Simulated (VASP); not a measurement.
## V: relaxation of cell and atoms with PBE

The system is V.

```xyz
1
Lattice="-1.4992 1.4992 1.4992 1.4992 -1.4992 1.4992 1.4992 1.4992 -1.4992" Properties=species:S:1:pos:R:3 pbc="T T T"
V     0.0000    0.0000    0.0000
```

| Item | Value |
| --- | --- |
| Program | VASP 6.6.1 |
| Task | relaxation of cell and atoms |
| Functional | PBE |
| Potentials or basis | VASP PAW PBE potentials, release 64 (V_sv) |
| Cutoff | 600 eV |
| k mesh | 21 × 21 × 21 |
| Occupations | fermi-dirac, width 0.05 eV |
| Spin | no spin polarisation |
| Dipole correction | no |
| Further INCAR settings | ALGO = Normal; EDIFF = 1e-06; IBRION = 2; EDIFFG = -0.005; NSW = 60; ISIF = 3 |

| Quantity | Value |
| --- | --- |
| Relaxed volume | 13.47 Å³/atom |
| Relaxed cell | a = 2.596 Å, b = 2.596 Å, c = 2.596 Å, α = 109.47°, β = 109.47°, γ = 109.47° |
| Space group after relaxing (to 0.1 Å) | Im-3m (No. 229) |
| Energy gained by relaxing | 0.0 meV/atom |
| Ionic steps | 3 |
| Pressure after relaxing | 0.0 GPa |
| Band gap on the k mesh | zero (an odd number of electrons rules out a gap without spin polarisation) |

Final structure:
```
V
1.0
    -1.49900    1.49900    1.49900
     1.49900   -1.49900    1.49900
     1.49900    1.49900   -1.49900
V
1
Direct
  0.00000 0.00000 0.00000
```

Levels at points of the mesh, in eV from the Fermi level:
```tsv
k point	band 2	band 3	band 4	band 5	band 6	band 7	band 8	band 9	band 10
(0.00, 0.00, 0.00)	-37.03	-37.03	-37.03	-6.59	0.41	0.41	0.41	2.41	2.41
```

Run time: 42 s on 1 thread of AMD EPYC 9R45 96-Core Processor (Zen 5) (shared host), peak memory 0.15 GiB.
